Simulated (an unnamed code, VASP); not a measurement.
## Ti in VASP and in the unnamed code

```
CELL_PARAMETERS angstrom
-2.49254 2.49254 1.40484
2.49254 -2.49254 1.40484
2.49254 2.49254 -1.40484
ATOMIC_POSITIONS crystal
Ti 0.00000 0.00000 0.00000
Ti 0.75000 0.25000 0.50000
```

Alike in both runs: functional PBE; k mesh 22 × 22 × 22; occupations gaussian, width 0.1 eV; no spin polarisation.

The unnamed code relaxed the structure, and its values are those at the end. VASP's run is a single point on that final structure, the one shown.

```csv
,VASP,unnamed code
version,VASP 6.6.1,unnamed code
potentials or method,"VASP PAW PBE potentials, release 64 (Ti_sv)","scalar-relativistic, plane waves, PAW"
plane-wave cutoff (eV),520,420
valence electrons in the cell,24,24
```

|  | VASP | unnamed code | unnamed code less VASP |
| --- | --- | --- | --- |
| gap on the k mesh at the Fermi level (eV) | none | none | - |
| pressure (GPa) | -0.2 | 0.0 | +0.19 |

A gap of «none» marks a metal or a gap that the smearing closes.
